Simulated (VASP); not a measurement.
# HfZr3Se8 in VASP: a series of runs

Runs on HfZr3Se8. Level: PBE. Tasks: single point.

Everything below comes from runs of VASP 6.6.1. Logs are shortened: lines on timing, memory, paths and dates and some standing lists are left out, and cuts for length are marked.

## Step 1: The cell of the first run

It takes space group C2/m (No. 12, monoclinic). Conventional cell: a = 13.854 Å, b = 7.584 Å, c = 6.567 Å, α = 90.00°, β = 90.00°, γ = 90.00°. Zr (site symmetry 2) has 6 Se at 2.70 to 2.71 Å within 3.6 Å. Within 3.6 Å of Zr (site symmetry 2/m) lie 6 Se at 2.70 to 2.71 Å. Within 3.5 Å of Hf (site symmetry 2/m) lie 6 Se at 2.69 Å. Within 3.6 Å of Se (site symmetry m) lie 3 Zr at 2.70 Å. Se (site symmetry 1) has 1 Hf at 2.69 Å and 2 Zr at 2.71 Å within 3.5 Å. Within 3.5 Å of Se (site symmetry m) lie 1 Hf at 2.69 Å and 2 Zr at 2.71 Å.

## Step 2: Single point, PBE

The input, INCAR:

```
SYSTEM = HfZr3Se8
ALGO     = Normal         ! electronic algorithm
EDIFF    = 1E-6           ! SCF threshold, eV
ENCUT    = 500            ! plane-wave cutoff, eV
GGA      = PE             ! functional
GGA_COMPAT= .FALSE.      
ISIF     = 2              ! what is computed and relaxed
ISMEAR   = 0              ! smearing method
LASPH    = .TRUE.         ! aspherical terms in the spheres
LCHARG   = .FALSE.        ! write CHGCAR
LREAL    = .FALSE.        ! projectors in reciprocal space
LWAVE    = .FALSE.        ! write WAVECAR
NBANDS   = 59             ! bands
NELM     = 120            ! most SCF steps
PREC     = Accurate       ! precision mode
SIGMA    = 0.1            ! smearing width, eV
```

The input, KPOINTS:

```
k-points
0
G
  2 2 2
  0 0 0
```

The input, POSCAR:

```
HfZr3Se8
1.0
    0.0005469000      0.0000000000     -6.5674425000
    0.0000000000     -7.5842114000      0.0000000000
   -6.9268696000      3.7921057000      0.0000000000
Zr Hf Se
3 1 8
Direct
    0.0000000000      0.2498540000      0.0000000000
    0.0000000000      0.7501460000      0.0000000000
    0.5000000000      0.5000000000      0.0000000000
    0.5000000000      1.0000000000      1.0000000000
    0.8336250000      0.3856280000      0.7712560000
    0.3343960000      0.1342900000      0.7718360000
    0.8308880000      0.8859300000      0.7718600000
    0.3343960000      0.6375460000      0.7718360000
    0.1691120000      0.1140700000      0.2281400000
    0.6656040000      0.8657100000      0.2281640000
    0.1663750000      0.6143720000      0.2287440000
    0.6656040000      0.3624540000      0.2281640000
```

Potentials or basis: VASP PAW PBE potentials, release 64 (Zr_sv, Hf_pv, Se).

On the command line:

```bash
$ cat potpaw_PBE.64/Zr_sv/POTCAR potpaw_PBE.64/Hf_pv/POTCAR potpaw_PBE.64/Se/POTCAR > POTCAR
$ mpirun -np 1 vasp_std > vasp.out
```

OUTCAR:

```text
SYSTEM = HfZr3Se8
   EDIFF = 1E-6
   ENCUT = 500
   GGA = PE
   ISIF = 2
   ISMEAR = 0
   LASPH = .TRUE.
   LREAL = .FALSE.
   NELM = 120
   PREC = Accurate

 ion  position               nearest neighbor table
   1  0.000  0.250  0.000-   5 2.70  11 2.70   7 2.71   9 2.71   6 2.71  12 2.71   2 3.79   4 3.79
                             4 3.79   3 3.79   3 3.79   2 3.79
   2  0.000  0.750  0.000-  11 2.70   5 2.70   9 2.71   7 2.71  10 2.71   8 2.71   1 3.79   4 3.79
                             4 3.79   3 3.79   3 3.79   1 3.79
   3  0.500  0.500  0.000-   5 2.70  11 2.70   8 2.71  10 2.71   6 2.71  12 2.71   4 3.79   4 3.79
                             1 3.79   2 3.79   1 3.79   2 3.79
   4  0.500  0.000  0.000-   7 2.69   9 2.69   8 2.69   6 2.69  10 2.69  12 2.69   1 3.79   2 3.79
                             1 3.79   2 3.79   3 3.79   3 3.79
   5  0.834  0.386  0.771-   1 2.70   2 2.70   3 2.70
   6  0.334  0.134  0.772-   4 2.69   1 2.71   3 2.71
   7  0.831  0.886  0.772-   4 2.69   1 2.71   2 2.71
   8  0.334  0.638  0.772-   4 2.69   2 2.71   3 2.71
   9  0.169  0.114  0.228-   4 2.69   2 2.71   1 2.71
  10  0.666  0.866  0.228-   4 2.69   2 2.71   3 2.71
  11  0.166  0.614  0.229-   2 2.70   1 2.70   3 2.70
  12  0.666  0.362  0.228-   4 2.69   1 2.71   3 2.71

  LATTYP: Found a base centered monoclinic cell.
 ALAT       =    13.8537392000
 B/A-ratio  =     0.5474486917
 C/A-ratio  =     0.4740555909
 COS(beta)  =    -0.0000832744

  Lattice vectors:

 A1 = (  -6.9268696000,  -3.7921057000,   0.0000000000)
 A2 = (  -6.9268696000,   3.7921057000,   0.0000000000)
 A3 = (   0.0005469000,   0.0000000000,  -6.5674425000)

Analysis of symmetry for initial positions (statically):
=====================================================================
 Subroutine PRICEL returns:
 Original cell was already a primitive cell.

 Routine SETGRP: Setting up the symmetry group for a
 base centered monoclinic supercell.

 Subroutine GETGRP returns: Found  4 space group operations
 (whereof  4 operations were pure point group operations)
 out of a pool of  4 trial point group operations.

The static configuration has the point symmetry C_2h.

Analysis of symmetry for dynamics (positions and initial velocities):
=====================================================================
 Subroutine PRICEL returns:
 Original cell was already a primitive cell.

 Routine SETGRP: Setting up the symmetry group for a
 base centered monoclinic supercell.

[... 117 lines left out ...]
   NUPDOWN=      -1.0000    fix difference up-down
   EMIN   =  10.00;   EMAX   =-10.00  energy-range for DOS
   EFERMI =   0.00;   METHOD = LEGACY
   ISMEAR =     0;   SIGMA  =   0.10  broadening in eV -4-tet -1-fermi 0-gaus
   EFERMI_NEDOS =   21; number of points for ismear=-14 and -15
   IALGO  =     38    algorithm
   IMIX   =      4    mixing-type and parameters
     AMIX     =   0.40;   BMIX     =  1.00
     AMIX_MAG =   1.60;   BMIX_MAG =  1.00
  volume/ion in A,a.u.               =      28.75       194.03
  Fermi-wavevector in a.u.,A,eV,Ry     =   1.061295  2.005557 15.324889  1.126348
  Thomas-Fermi vector in A             =   2.196706
   LORBIT       =      0    0 simple, 1 ext, 2 COOP (PROOUT), +10 PAW based schemes
   GGA     = PE    functional components
   LHFCALC =     F    Hartree Fock is set to
   AEXX    =    0.0000 exact exchange contribution
   IVDW    =     0    specifies the selected vdW correction
   LEPSILON=     F    determine dielectric tensor
   LRPA    =     F    only Hartree local field effects (RPA)
 non-spin polarized calculation
 Gauss-broadening in eV      SIGMA  =   0.10
  energy-cutoff  :      500.00
  volume of cell :      345.02
 maximum number of plane-waves:      8796
 NGX is ok and might be reduce to    48

 number of electron      94.0000001 magnetization

 Free energy of the ion-electron system (eV)
  ---------------------------------------------------
  ext. energy  EPLUGINS =         0.00000000
  ---------------------------------------------------
  free energy    TOTEN  =       -79.53060816 eV

  energy without entropy =      -79.52992055  energy(sigma->0) =      -79.53026435

 E-fermi :   3.1025     XC(G=0):  -8.7917

 val. band max:        2.9064187878   @ k =   0.0000   0.0000   0.0000
 cond. band min:       3.2950168494   @ k =   0.5000   0.0000   0.0000
 fundamental gap:      0.3885980616
 Fermi energy:         3.1024683894

 k-point     1 :       0.0000    0.0000    0.0000
  band No.  band energies     occupation
      1     -46.6579      2.00000
      2     -46.6489      2.00000
      3     -46.6458      2.00000
      4     -28.4002      2.00000
      5     -28.3848      2.00000
      6     -28.3805      2.00000
[... 361 lines left out ...]
     58       5.9499      0.00000
     59       5.9926      0.00000

------------------------ aborting loop because EDIFF is reached ----------------------------------------

  FORCE on cell =-STRESS in cart. coord.  units (eV):
  Direction    XX          YY          ZZ          XY          YZ          ZX
  --------------------------------------------------------------------------------------
  -------------------------------------------------------------------------------------
  Total       -0.0265550      1.9747479      0.0581013      0.0000000      0.0000000     -0.1488056
  in kB       -0.1233143      9.1701941      0.2698068      0.0000000      0.0000000     -0.6910129
  external PRESSURE =       3.1055622 kB  Pullay stress =       0.0000000 kB

 VOLUME and BASIS-vectors are now :
 -----------------------------------------------------------------------------
  energy-cutoff  :      500.00
  volume of cell :      345.02
      direct lattice vectors                 reciprocal lattice vectors
     0.000546900  0.000000000 -6.567442500     0.000000000  0.000000000 -0.152266274
     0.000000000 -7.584211400  0.000000000    -0.072182678 -0.131852865 -0.000006011
    -6.926869600  3.792105700  0.000000000    -0.144365357  0.000000000 -0.000012022

 POSITION                                       TOTAL-FORCE (eV/Angst)
 -----------------------------------------------------------------------------------
      0.00000     -1.89495      0.00000         0.000000      0.006553     -0.000000
      0.00000     -5.68927      0.00000         0.000000     -0.006553     -0.000000
      0.00027     -3.79211     -3.28372         0.000000     -0.000000     -0.000000
      0.00027      0.00000     -3.28372         0.000000     -0.000000     -0.000000
     -5.34193      0.00000     -5.47478         0.000011     -0.000000     -0.022543
     -5.34622      1.90840     -2.19613        -0.018114      0.025534     -0.026967
     -5.34612     -3.79211     -5.45681        -0.020699     -0.000000      0.013815
     -5.34622     -1.90840     -2.19613        -0.018114     -0.025534     -0.026967
     -1.58020      0.00000     -1.11063         0.020699     -0.000000     -0.013815
     -1.58010     -5.70051     -4.37132         0.018114     -0.025534      0.026967
     -1.58439     -3.79211     -1.09266        -0.000011     -0.000000      0.022543
     -1.58010     -1.88371     -4.37132         0.018114      0.025534      0.026967
 -----------------------------------------------------------------------------------
    total drift:                               -0.000000     -0.000000      0.000000

  FREE ENERGIE OF THE ION-ELECTRON SYSTEM (eV)
  ---------------------------------------------------
  free  energy   TOTEN  =       -79.5306081575 eV

  energy  without entropy=      -79.5299205503  energy(sigma->0) =      -79.53026435
```

Wall time 3 min (1 thread of Intel Xeon 8481C, shared host); peak memory 0.45 GiB.

What came out:

```yaml
Free_energy: -79.5306 eV
Pressure: 0.3 GPa
Largest_force: 0.041 eV/Å
Band_gap_on_the_k_mesh: 0.39 eV (least direct gap 0.44 eV)
```

Forces on the atoms (eV/Å):
```
Zr   0.000  0.007  0.000
Zr   0.000 -0.007  0.000
Zr   0.000  0.000  0.000
Hf   0.000  0.000  0.000
Se   0.000  0.000 -0.023
Se  -0.018  0.026 -0.027
Se  -0.021  0.000  0.014
Se  -0.018 -0.026 -0.027
Se   0.021  0.000 -0.014
Se   0.018 -0.026  0.027
Se   0.000  0.000  0.023
Se   0.018  0.026  0.027
```

Caveat: the k points lie up to 0.48 Å⁻¹ apart; semilocal functionals underestimate gaps, and a narrow one can read as zero; spin-orbit coupling is left out, which moves the levels of the heavy elements; this functional lacks dispersion, which binds layers or chains, so the pressure and a relaxed spacing across them are unreliable.

## Step 3: Single point, PBE

This run uses another cell than the first one, of 29.83 Å³/atom.

The input, INCAR:

```
  PREC = Accurate
  ENCUT = 500
  EDIFF = 1E-6
  ISMEAR = 0
  SIGMA = 0.1
  LREAL = F
  LASPH = T
  NELM = 120
  ALGO = Normal
  ISIF = 2
  LWAVE = F
  LCHARG = F
  GGA = PE
  NBANDS = 59
  GGA_COMPAT = F
```

The input, KPOINTS:

```
Automatic mesh
0
Gamma
  2 2 2
```

The input, POSCAR:

```
HfZr3Se8
1.0
    0.0328241038      0.0009825189     -6.5583608045
   -0.0243132383     -7.6464821576      0.0000146491
   -7.1267779197      3.8014054500      0.0265390923
Zr Hf Se
3 1 8
Direct
   -0.0000040044      0.2398774456     -0.0000447619
    0.0000900737      0.7406985210     -0.0000405191
    0.4999274936      0.5021925356      0.0000489200
    0.4999890956      1.0022021018      1.0001331201
    0.8318256090      0.3942483430      0.7781428361
    0.3331402378      0.1393184826      0.7794805078
    0.8288569064      0.8940180937      0.7786616517
    0.3327396438      0.6426781780      0.7793399323
    0.1709100765      0.1129133297      0.2213662406
    0.6674400049      0.8607970903      0.2206378659
    0.1681629408      0.6135563903      0.2217786086
    0.6669219222      0.3574994883      0.2204955980
```

Potentials or basis: VASP PAW PBE potentials, release 64 (Zr_sv, Hf_pv, Se).

On the command line:

```bash
$ cat potpaw_PBE.64/Zr_sv/POTCAR potpaw_PBE.64/Hf_pv/POTCAR potpaw_PBE.64/Se/POTCAR > POTCAR
$ mpirun -np 1 vasp_std > vasp.out
```

It took 3.2 min on 1 thread of Intel Xeon 8481C, shared host; peak memory 0.46 GiB.

The run converged. Its results:

* Free energy: -79.5505 eV
* Pressure: 0.0 GPa
* Largest force: 0.040 eV/Å
* Band gap on the k mesh: 0.45 eV (least direct gap 0.58 eV)

Forces in eV/Å, atoms in the order of the input:
```
Zr   0.005 -0.015  0.001
Zr   0.004  0.006  0.004
Zr   0.004 -0.022 -0.005
Hf   0.001  0.010  0.000
Se   0.017  0.014 -0.002
Se  -0.009  0.026 -0.013
Se   0.002 -0.012  0.025
Se  -0.015 -0.027 -0.026
Se  -0.004 -0.007 -0.031
Se   0.012 -0.024  0.029
Se  -0.023  0.018  0.003
Se   0.005  0.033  0.014
```

Levels at points of the mesh, in eV from the valence-band top:
```
           k point  band 45  band 46  band 47  band 48  band 49  band 50
(0.00, 0.00, 0.00)    -0.64    -0.10     0.00     0.65     1.16     1.22
(0.50, 0.00, 0.00)    -1.01    -0.65    -0.64     0.45     0.50     0.92
(0.00, 0.50, 0.00)    -1.20    -0.66    -0.64     1.34     1.45     1.63
(0.50, 0.50, 0.00)    -1.07    -0.95    -0.92     1.09     1.21     1.22
(0.00, 0.00, 0.50)    -1.13    -0.14    -0.02     0.56     1.16     1.22
(0.50, 0.00, 0.50)    -1.02    -0.91    -0.88     0.55     0.61     0.89
(0.00, 0.50, 0.50)    -1.20    -0.67    -0.65     1.34     1.45     1.63
(0.50, 0.50, 0.50)    -1.07    -0.96    -0.93     1.09     1.20     1.22
```

Caveat: the k points lie up to 0.48 Å⁻¹ apart; semilocal functionals underestimate gaps, and a narrow one can read as zero; spin-orbit coupling is left out, which moves the levels of the heavy elements. A k mesh can miss the band edges.
